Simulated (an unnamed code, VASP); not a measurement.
## One calculation of Ga, two programs

```
Ga
1.0
     2.71648    0.00000    0.00000
     0.00000    2.71648    0.00000
     0.00000    0.00000    2.71648
Ga
1
Direct
  0.00000 0.00000 0.00000
```

Alike in both runs: task relaxation of cell and atoms; functional PBEsol-based screened hybrid with a share of 0.25 of exact exchange and HFSCREEN = 0.207; k mesh 5 × 5 × 5; occupations fermi-dirac, width 0.05 eV; no spin polarisation.

|  | VASP | unnamed code |
| --- | --- | --- |
| version | VASP 6.6.1 | unnamed code |
| potentials or method | VASP PAW PBE potentials, release 64 (Ga_d) | unnamed-code PAW |
| plane-wave cutoff (eV) | 600 | 420 |
| valence electrons in the cell | 13 | 13 |

|  | VASP | unnamed code | unnamed code less VASP |
| --- | --- | --- | --- |
| gap on the k mesh at the Fermi level, each at its own relaxed structure (eV) | none | none | - |
| relaxed volume (Å³/atom) | 18.77 | 18.72 | -0.048 |
| relaxed length of the cell vector where the two differ most in proportion (Å) | 2.658 | 2.655 | -0.0023 |

VASP's potentials were made for PBE, not for PBEsol-based screened hybrid. A gap of «none» marks a metal or a gap that the smearing closes.

The k mesh is coarse, so the values compare programs but aren't converged. Noted on the unnamed code's run: the plane-wave basis is chosen anew once the cell has moved, so the energies of steps on either side of that aren't comparable.

Cost of the runs:

|  | VASP | unnamed code |
| --- | --- | --- |
| wall time | not given | 19 s |
| run on | 1 core | 2 threads |
| processor | Intel Xeon Platinum 8488C (Sapphire Rapids) | AMD EPYC 7R13 (Zen 3) |
| GPUs | none | 1 NVIDIA H100 GPU |
| launch command | `mpirun -np 1 vasp_std > vasp.out` | not recorded |

Each run was timed once on a shared host, so it is rough. The unnamed code's time covers its whole relaxation, of 5 steps. The unnamed code was a development build. These times show the scale of the cost.
